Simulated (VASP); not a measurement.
Here is a VASP 6.6.1 calculation.

INCAR

```
PREC = Accurate
ENCUT = 500
EDIFF = 1E-6
ISMEAR = 0
SIGMA = 0.05
LREAL = F
LASPH = T
NELM = 200
ALGO = Normal
ISIF = 2
LWAVE = F
LCHARG = T
GGA = PS
LELF = T
LVHAR = T
NBANDS = 15
GGA_COMPAT = F
LMAXMIX = 6
```

Contents of KPOINTS:

```
Automatic mesh
0
Gamma
  10 10 10
```

The input POSCAR:

```
LaH3
1.0
    0.0000000000      2.7521317384      2.7521317384
    2.7521317384      0.0000000000      2.7521317384
    2.7521317384      2.7521317384      0.0000000000
La H
1 3
Direct
    0.0000000000      0.0000000000      0.0000000000
    0.5000000000      0.5000000000      0.5000000000
    0.2500000000      0.2500000000      0.2500000000
    0.7500000000      0.7500000000      0.7500000000
```

Potentials or basis: VASP PAW PBE potentials, release 64 (La, H).

Launch:

```bash
$ cat potpaw_PBE.64/La/POTCAR potpaw_PBE.64/H/POTCAR > POTCAR
$ mpirun -np 1 vasp_std > vasp.out
```

Q: Estimate the band gap on the k mesh.

A: Zero (bands 7 and 8 overlap by 0.17 eV).

Q: What does it give for the pressure?

A: -0.4 GPa.

Caveat: the PAW data sets were made with another functional, which shifts forces and pressure a little; spin-orbit coupling is left out, which moves the levels of the heavy elements.

Time and hardware: the PBEsol single point behind this (4 atoms in its input) took 29 s of wall time on one MPI rank of Intel Xeon 8481C. The host was shared with other jobs.
